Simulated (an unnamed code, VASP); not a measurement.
# ReS3: VASP beside the unnamed code

```
CELL_PARAMETERS angstrom
-2.78524 2.78524 2.78524
2.78524 -2.78524 2.78524
2.78524 2.78524 -2.78524
ATOMIC_POSITIONS crystal
Re 0.00000 0.00000 0.00000
S 0.00000 0.50000 0.50000
S 0.50000 0.00000 0.50000
S 0.50000 0.50000 0.00000
```

Alike in both runs: task relaxation of cell and atoms; functional PBE; k mesh 4 × 4 × 4; occupations gaussian, width 0.1 eV; collinear spin.

|  | VASP | unnamed code |
| --- | --- | --- |
| version | VASP 6.6.1 | unnamed code |
| potentials or method | VASP PAW PBE potentials, release 64 (Re, S), cutoff 600 eV | scalar-relativistic, plane waves, PAW |
| valence electrons in the cell | 25 | 33 |

```csv
,VASP,unnamed code,unnamed code less VASP
"gap on the k mesh at the Fermi level, each at its own relaxed structure (eV)",none,none,-
net moment per atom (μB),0.00,0.00,0.000
relaxed volume (Å³/atom),14.93,14.84,-0.085
relaxed cell length with the largest relative difference (Å),4.265,4.257,-0.0081
```

A gap of «none» marks a metal or a gap that the smearing closes. VASP's potentials hold 25 valence electrons a cell and the unnamed code's 33, so a difference there can come from the potentials and not from the codes. The unnamed code's warnings: seeded moment not kept.

The k mesh is coarse, so the values compare programs but aren't converged. Spin-orbit coupling is off throughout. Noted on VASP's run: the volume moved by over 15 %.

Run times:

|  | VASP | unnamed code |
| --- | --- | --- |
| wall time | not given | 22 s |
| run on | 1 core | 1 thread |
| processor | Intel Xeon 6975P-C (Granite Rapids) | Arm Neoverse V1 |
| launch command | `mpirun -np 1 vasp_std > vasp.out` | `dft run input.yaml --threads 1 --pin off --max-ram 2560MiB --backend cpu --events-out ev --progress --plain --runs-dir out` |

Each time is that of a single run on a host shared with other jobs, which can slow it. The unnamed code's time covers its whole relaxation, of 6 steps. The unnamed code was a development build.
